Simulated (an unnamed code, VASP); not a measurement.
# Two plane-wave programs on ZnS

```
Zn S
1.0
     3.75215    0.00000    0.00000
    -1.87608    3.24946    0.00000
     0.00000    0.00000   18.90373
Zn S
6 6
Direct
  0.00000 0.00000 0.00003
  0.00000 0.00000 0.50003
  0.33333 0.66667 0.16183
  0.66667 0.33333 0.66183
  0.66667 0.33333 0.33328
  0.33333 0.66667 0.83328
  0.00000 0.00000 0.12511
  0.00000 0.00000 0.62511
  0.33333 0.66667 0.29164
  0.66667 0.33333 0.79164
  0.66667 0.33333 0.45813
  0.33333 0.66667 0.95813
```

Alike in both runs: task single point; functional PBEsol; k mesh 9 × 9 × 2; occupations gaussian, width 0.05 eV; no spin polarisation.

```csv
,VASP,unnamed code
version,VASP 6.6.1,unnamed code
potentials or method,"VASP PAW PBE potentials, release 64 (Zn, S)","scalar-relativistic, plane waves, PAW"
plane-wave cutoff (eV),520,520
valence electrons in the cell,108,108
```

```csv
,VASP,unnamed code,unnamed code less VASP
gap on the k mesh at the Fermi level (eV),2.05,2.05,-0.005
least direct gap on the mesh (eV),2.05,2.05,-0.005
pressure (GPa),0.5,0.3,-0.19
"traceless stress, the component that is largest in VASP (GPa)",-3.19,-3.17,+0.021
rms of the force components (eV/Å),0.232,0.230,-0.0022
```

VASP's potentials were made for PBE, not for PBEsol. Atom by atom the forces differ by 0.002 eV/Å (rms over components).

How long it took:

|  | VASP | unnamed code |
| --- | --- | --- |
| wall time | not given | 14 s |
| run on | 1 core | 4 threads |
| processor | Intel Xeon Platinum 8488C (Sapphire Rapids) | Arm Neoverse V1 |
| launch command | `mpirun -np 1 vasp_std > vasp.out` | `dft run input.yaml --threads 4 --pin off --max-ram 8192MiB --backend cpu --events-out ev --progress --plain --runs-dir out` |

Each run was timed once on a host shared with other jobs, which can slow it. A time includes anything else that the run computed. The unnamed code was a development build.
